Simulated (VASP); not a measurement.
Here is a VASP 6.6.1 calculation.

INCAR

```
SYSTEM = Mn
ALGO = Normal
EDIFF = 1E-6
ENCUT = 520
GGA = RP
ISIF = 2
ISMEAR = -1
LASPH = .TRUE.
LCHARG = .FALSE.
LREAL = .FALSE.
LWAVE = .FALSE.
NBANDS = 12
NELM = 80
PREC = Accurate
SIGMA = 0.1
```

The input KPOINTS:

```
k-points
0
G
  18 18 18
  0 0 0
```

File POSCAR:

```
Mn
1.0
   -1.4385551795      1.4385551795      1.4385551795
    1.4385551795     -1.4385551795      1.4385551795
    1.4385551795      1.4385551795     -1.4385551795
Mn
1
Direct
    0.0000000000      0.0000000000      0.0000000000
```

Potentials or basis: VASP PAW PBE potentials, release 64 (Mn_pv).

Launch:

```sh
$ cat potpaw_PBE.64/Mn_pv/POTCAR > POTCAR
$ mpirun -np 1 vasp_std > vasp.out
```

Question: Estimate the pressure.

Answer: -16.6 GPa.

Caveat: the PAW data sets were made with another functional, which shifts forces and pressure a little; the run has no spin polarisation. Spin polarisation is off, so any magnetic state and its effect on volume and gap are missing.

Cost: the RPBE single point behind this took 21 s of wall time on one MPI rank of AMD EPYC 7R43 (Zen 3). The host was shared, so the time is rough.
